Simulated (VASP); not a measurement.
# H15C2NO6 in VASP: single point with r2SCAN+D3(BJ)

Aim: the single point of H15C2NO6 with r2SCAN+D3(BJ).

All numbers are computed with VASP 6.6.1; they aren't measurements. Logs are shortened: lines on timing, memory, paths and dates and some standing lists are left out, and cuts for length are marked.

**1. The cell of the first run**

The cell holds a disordered packing, 24 atoms: a = 6.225 Å, b = 6.225 Å, c = 6.225 Å, α = 90.00°, β = 90.00°, γ = 90.00°.

**2. Single point, r2SCAN+D3(BJ)**

Contents of POSCAR:

```
H15C2NO6
1.0
    6.2251220000      0.0000000000      0.0000000000
    0.0000000000      6.2251220000      0.0000000000
    0.0000000000      0.0000000000      6.2251220000
O H C N
6 15 2 1
Direct
    0.7532221858      0.6645974167      0.5140461504
    0.8910829378      0.4258390438      0.8366422377
   -0.0113411432      0.2985001740      0.2426940388
    0.4221282731      0.8323210372      0.7804987597
    0.1519488293      0.8160161359      0.4114296876
    0.2424691436      0.2647980232      0.6263812982
    0.9040465392      0.7002914963      0.4588986368
    0.6738020556      0.5755389212      0.4130200179
    0.8153093225      0.5296121104      0.7431822220
    1.0098275986      0.3688923687      0.7508607863
   -0.0758218072      0.3473506222      0.1081424589
    0.1203189271      0.3803459595      0.2516898464
    0.4268832000      0.7070222881      0.8704086442
    0.5414512358      0.8113094008      0.6849504315
    0.2267907360      0.7267648730      0.2976005932
    0.2246060398      0.7679206930      0.5461419069
    0.1850244863      0.1881569550      0.5003436077
    0.2901469240      0.1496838134      0.7218011149
    0.6917294151      0.0699905962      0.1366238284
    0.5423186887      0.0833397321      0.3890365522
    0.4185460140      0.0030200211      0.1472420942
    0.5416600671      0.1159655987      0.2082690106
    0.4728742666      0.3259534512      0.1507440336
    0.4234133885      0.4957814481      0.1058453152
```

Contents of INCAR.step1:

```
PREC = Accurate ; ENCUT = 580
ISMEAR = -1 ; SIGMA = 0.02
LREAL = F ; LASPH = T
NELM = 120 ; NBANDS = 50
GGA = PE ; ALGO = Normal
EDIFF = 1E-5 ; LWAVE = T
LCHARG = F ; GGA_COMPAT = F
```

Contents of INCAR.step2:

```
PREC = Accurate ; ENCUT = 580
EDIFF = 1E-6 ; ISMEAR = -1
SIGMA = 0.02 ; LREAL = F
LASPH = T ; NELM = 120
ALGO = Normal ; ISIF = 2
LWAVE = F ; LCHARG = F
METAGGA = R2SCAN ; LMIXTAU = T
IVDW = 12 ; VDW_S6 = 1.0
VDW_S8 = 0.78981345 ; VDW_A1 = 0.49484001
VDW_A2 = 5.73083694 ; NBANDS = 50
ISTART = 1 ; GGA_COMPAT = F
```

Contents of KPOINTS:

```
Automatic mesh
0
Gamma
  1 1 1
```

Potentials or basis: VASP PAW PBE potentials, release 64 (O, H, C, N).

Started as:

```sh
$ cat potpaw_PBE.64/O/POTCAR potpaw_PBE.64/H/POTCAR potpaw_PBE.64/C/POTCAR potpaw_PBE.64/N/POTCAR > POTCAR
$ cp INCAR.step1 INCAR
$ mpirun -np 1 vasp_gam > vasp.out
$ cp INCAR.step2 INCAR
$ mpirun -np 1 vasp_gam > vasp.out
```

OUTCAR:

```text
PREC = Accurate
   ENCUT = 580
   EDIFF = 1E-6
   ISMEAR = -1
   LREAL = F
   LASPH = T
   NELM = 120
   ISIF = 2
   METAGGA = R2SCAN
   IVDW = 12
   ISTART = 1
 IVDW          = 12

 ion  position               nearest neighbor table
   1  0.753  0.665  0.514-   8 0.97   7 1.02
   2  0.891  0.426  0.837-  10 0.98   9 0.99
   3  0.989  0.299  0.243-  12 0.97  11 0.98
   4  0.422  0.832  0.780-  13 0.96  14 0.96
   5  0.152  0.816  0.411-  16 1.00  15 1.01
   6  0.242  0.265  0.626-  18 0.98  17 0.99
   7  0.904  0.700  0.459-   1 1.02
   8  0.674  0.576  0.413-   1 0.97
   9  0.815  0.530  0.743-   2 0.99
  10  0.010  0.369  0.751-   2 0.98
  11  0.924  0.347  0.108-   3 0.98
  12  0.120  0.380  0.252-   3 0.97
  13  0.427  0.707  0.870-   4 0.96
  14  0.541  0.811  0.685-   4 0.96
  15  0.227  0.727  0.298-   5 1.01
  16  0.225  0.768  0.546-   5 1.00
  17  0.185  0.188  0.500-   6 0.99
  18  0.290  0.150  0.722-   6 0.98
  19  0.692  0.070  0.137-  22 1.07
  20  0.542  0.083  0.389-  22 1.14
  21  0.419  0.003  0.147-  22 1.11
  22  0.542  0.116  0.208-  19 1.07  21 1.11  20 1.14  23 1.42
  23  0.473  0.326  0.151-  24 1.14  22 1.42
  24  0.423  0.496  0.106-  23 1.14

  LATTYP: Found a simple cubic cell.
 ALAT       =     6.2251220000

  Lattice vectors:

 A1 = (   6.2251220000,   0.0000000000,   0.0000000000)
 A2 = (   0.0000000000,   6.2251220000,   0.0000000000)
 A3 = (   0.0000000000,   0.0000000000,   6.2251220000)

Analysis of symmetry for initial positions (statically):
=====================================================================
 Subroutine PRICEL returns:
 Original cell was already a primitive cell.

 Routine SETGRP: Setting up the symmetry group for a
 simple cubic supercell.

 Subroutine GETGRP returns: Found  1 space group operations
 (whereof  1 operations were pure point group operations)
 out of a pool of 48 trial point group operations.

The static configuration has the point symmetry C_1 .

Analysis of symmetry for dynamics (positions and initial velocities):
=====================================================================
 Subroutine PRICEL returns:
 Original cell was already a primitive cell.

 Routine SETGRP: Setting up the symmetry group for a
 simple cubic supercell.

 Subroutine GETGRP returns: Found  1 space group operations
 (whereof  1 operations were pure point group operations)
 out of a pool of 48 trial point group operations.

The dynamic configuration has the point symmetry C_1 .

 Subroutine INISYM returns: Found  1 space group operations
 (whereof  1 operations are pure point group operations),
 and found     1 'primitive' translations

----------------------------------------------------------------------------------------

                                     Primitive cell

  volume of cell :     241.2368

  direct lattice vectors                    reciprocal lattice vectors
     6.225122000  0.000000000  0.000000000     0.160639422  0.000000000  0.000000000
     0.000000000  6.225122000  0.000000000     0.000000000  0.160639422  0.000000000
     0.000000000  0.000000000  6.225122000     0.000000000  0.000000000  0.160639422

  length of vectors
     6.225122000  6.225122000  6.225122000     0.160639422  0.160639422  0.160639422

  position of ions in fractional coordinates (direct lattice)
     0.753222186  0.664597417  0.514046150
     0.891082938  0.425839044  0.836642238
     0.988658857  0.298500174  0.242694039
     0.422128273  0.832321037  0.780498760
     0.151948829  0.816016136  0.411429688
     0.242469144  0.264798023  0.626381298
[... 16 lines left out ...]
     0.472874267  0.325953451  0.150744034
     0.423413389  0.495781448  0.105845315

  ion indices of the primitive-cell ions
   primitive index   ion index
                 1           1
                 2           2
                 3           3
                 4           4
                 5           5
                 6           6
[... 16 lines left out ...]
                23          23
                24          24

----------------------------------------------------------------------------------------

 KPOINTS: Automatic mesh

Automatic generation of k-mesh.
 Grid dimensions read from file:
 generate k-points for:    1    1    1

 Generating k-lattice:

  Cartesian coordinates                     Fractional coordinates (reciprocal lattice)
     0.160639422  0.000000000  0.000000000     1.000000000  0.000000000  0.000000000
     0.000000000  0.160639422  0.000000000     0.000000000  1.000000000  0.000000000
     0.000000000  0.000000000  0.160639422     0.000000000  0.000000000  1.000000000

  Length of vectors
     0.160639422  0.160639422  0.160639422

  Shift w.r.t. Gamma in fractional coordinates (k-lattice)
     0.000000000  0.000000000  0.000000000

 Subroutine IBZKPT returns following result:
 ===========================================

 Found      1 irreducible k-points:

 Following reciprocal coordinates:
            Coordinates               Weight
  0.000000  0.000000  0.000000      1.000000
   k-points           NKPTS =      1   k-points in BZ     NKDIM =      1   number of bands    NBANDS=     50
   number of dos      NEDOS =    301   number of ions     NIONS =     24
   total plane-waves  NPLWV = 125000
   dimension x,y,z NGX =    50 NGY =   50 NGZ =   50
   dimension x,y,z NGXF=   100 NGYF=  100 NGZF=  100
   ions per type =               6  15   2   1
   NGX,Y,Z   is equivalent  to a cutoff of  13.35, 13.35, 13.35 a.u.
   NGXF,Y,Z  is equivalent  to a cutoff of  26.71, 26.71, 26.71 a.u.
 SYSTEM =  unknown system
   PREC   = accura    normal or accurate (medium, high low for compatibility)
   ISTART =      1    job   : 0-new  1-cont  2-samecut
   ICHARG =      0    charge: 1-file 2-atom 10-const
   ISPIN  =      1    spin polarized calculation?
   LNONCOLLINEAR =      F non collinear calculations
   LSORBIT =      F    spin-orbit coupling
   LASPH  =      T    aspherical Exc in radial PAW
   ENCUT  =  580.0 eV  42.63 Ry    6.53 a.u.  12.22 12.22 12.22*2*pi/ulx,y,z
   NELM   =    120;   NELMIN=  2; NELMDL=  0     # of ELM steps
   EDIFF  = 0.1E-05   stopping-criterion for ELM
   LREAL  =      F    real-space projection
   EDIFFG = 0.1E-04   stopping-criterion for IOM
   NSW    =      0    number of steps for IOM
   IBRION =     -1    ionic relax: 0-MD 1-quasi-New 2-CG
   NFREE  =      0    steps in history (QN), initial steepest desc. (CG)
   ISIF   =      2    stress and relaxation
   ISYM   =      2    0-nonsym 1-usesym 2-fastsym
   POTIM  = 0.5000    time-step for ionic-motion
   TEBEG  =    0.0;   TEEND  =   0.0 temperature during run
   PSTRESS=    0.0 pullay stress
   NELECT =      64.0000    total number of electrons
   NUPDOWN=      -1.0000    fix difference up-down
   EMIN   =  10.00;   EMAX   =-10.00  energy-range for DOS
   EFERMI =   0.00;   METHOD = LEGACY
   ISMEAR =    -1;   SIGMA  =   0.02  broadening in eV -4-tet -1-fermi 0-gaus
   EFERMI_NEDOS =   21; number of points for ismear=-14 and -15
   IALGO  =     38    algorithm
   IMIX   =      4    mixing-type and parameters
     AMIX     =   0.40;   BMIX     =  1.00
     AMIX_MAG =   1.60;   BMIX_MAG =  1.00
  volume/ion in A,a.u.               =      10.05        67.83
  Fermi-wavevector in a.u.,A,eV,Ry     =   1.051930  1.987860 15.055626  1.106557
  Thomas-Fermi vector in A             =   2.186993
   LORBIT       =      0    0 simple, 1 ext, 2 COOP (PROOUT), +10 PAW based schemes
   METAGGA = R2SCAN    functional components
   LHFCALC =     F    Hartree Fock is set to
   AEXX    =    0.0000 exact exchange contribution
   IVDW    =    12    specifies the selected vdW correction
   LEPSILON=     F    determine dielectric tensor
   LRPA    =     F    only Hartree local field effects (RPA)
 non-spin polarized calculation
  energy-cutoff  :      580.00
  volume of cell :      241.24
 maximum number of plane-waves:      3845
 NGX is ok and might be reduce to    50

 number of electron      64.0000004 magnetization

 Free energy of the ion-electron system (eV)
  ---------------------------------------------------
  ext. energy  EPLUGINS =         0.00000000
  ---------------------------------------------------
  free energy    TOTEN  =      -133.54906297 eV

  energy without entropy =     -133.54906297  energy(sigma->0) =     -133.54906297

 E-fermi :  -2.8790     XC(G=0):  -7.3360

 val. band max:       -3.4339684266   @ k =   0.0000   0.0000   0.0000
 cond. band min:       1.8500236614   @ k =   0.0000   0.0000   0.0000
 fundamental gap:      5.2839920880
 Fermi energy:        -2.8789570656

 k-point     1 :       0.0000    0.0000    0.0000
  band No.  band energies     occupation
      1     -23.7461      2.00000
      2     -23.3609      2.00000
      3     -23.3052      2.00000
      4     -23.0566      2.00000
      5     -22.7254      2.00000
      6     -21.9905      2.00000
[... 36 lines left out ...]
     43       7.5897      0.00000
     44       7.7158      0.00000
 [bands above 44 left out]

------------------------ aborting loop because EDIFF is reached ----------------------------------------

 Edisp (eV)   -0.47584

 E8    (eV) :    -0.0726

  FORCE on cell =-STRESS in cart. coord.  units (eV):
  Direction    XX          YY          ZZ          XY          YZ          ZX
  --------------------------------------------------------------------------------------
  -------------------------------------------------------------------------------------
  Total      -1.38725     1.22047    -3.32460    -1.01222    -1.42877    -0.20629
  in kB      -9.21344     8.10575   -22.08036    -6.72265    -9.48920    -1.37007
  external pressure =       -7.73 kB  Pullay stress =        0.00 kB

 VOLUME and BASIS-vectors are now :
 -----------------------------------------------------------------------------
  energy-cutoff  :      580.00
  volume of cell :      241.24
      direct lattice vectors                 reciprocal lattice vectors
     6.225122000  0.000000000  0.000000000     0.160639422  0.000000000  0.000000000
     0.000000000  6.225122000  0.000000000     0.000000000  0.160639422  0.000000000
     0.000000000  0.000000000  6.225122000     0.000000000  0.000000000  0.160639422

 POSITION                                       TOTAL-FORCE (eV/Angst)
 -----------------------------------------------------------------------------------
      4.68890      4.13720      3.20000         0.439806      0.517334     -0.378692
      5.54710      2.65090      5.20820        -0.393891      0.273216      0.267604
      6.15452      1.85820      1.51080         0.118297      0.010891      0.405751
      2.62780      5.18130      4.85870        -0.563342      0.435671     -0.307178
      0.94590      5.07980      2.56120         1.071542     -1.698678     -0.538611
      1.50940      1.64840      3.89930        -0.059734     -0.678057     -0.371320
[... 16 lines left out ...]
      2.94370      2.02910      0.93840         1.429579     -2.490734      0.895143
      2.63580      3.08630      0.65890        -1.117916      2.934166     -0.700212
 -----------------------------------------------------------------------------------
    total drift:                                0.001282     -0.000039     -0.000260

  FREE ENERGIE OF THE ION-ELECTRON SYSTEM (eV)
  ---------------------------------------------------
  free  energy   TOTEN  =      -134.0249002866 eV

  energy  without entropy=     -134.0249002866  energy(sigma->0) =     -134.02490029
```

Wall time 2.2 min (1 thread of Intel Xeon 8481C, shared host); peak memory 0.38 GiB.

Results:

* Free energy: -134.0249 eV
* Pressure: -0.8 GPa
* Largest force: 3.217 eV/Å
* Dispersion energy per atom: -0.020 eV

Forces in eV/Å, atoms in the order of the input:
```
O    0.440  0.517 -0.379
O   -0.394  0.273  0.268
O    0.118  0.011  0.406
O   -0.563  0.436 -0.307
O    1.072 -1.699 -0.539
O   -0.060 -0.678 -0.371
H   -1.362 -0.201  0.100
H    0.687  0.212  0.089
H    0.402 -0.595  0.155
H   -0.026  0.078  0.031
H    0.220  0.093 -0.422
H   -0.305  0.034 -0.183
H   -0.187 -0.463  0.635
H    0.754 -0.063 -0.492
H   -0.846  1.023  1.126
H   -0.213  0.552 -0.487
H    0.008  0.168  0.650
H   -0.027  0.170 -0.295
H    0.573  0.162 -0.108
H    0.240  0.749 -1.444
H    0.297  0.228  0.003
C   -1.139 -1.451  1.372
C    1.430 -2.491  0.895
N   -1.118  2.934 -0.700
```

Stress tensor (GPa, compression positive):
```
-0.92 -0.67 -0.14
-0.67  0.81 -0.95
-0.14 -0.95 -2.21
```

Caveat: the k points lie up to 1.01 Å⁻¹ apart, too coarse for converged energies, forces and pressures; the atoms stand as in a frame of molecular dynamics; the PAW data sets were made with another functional, which shifts forces and pressure a little.
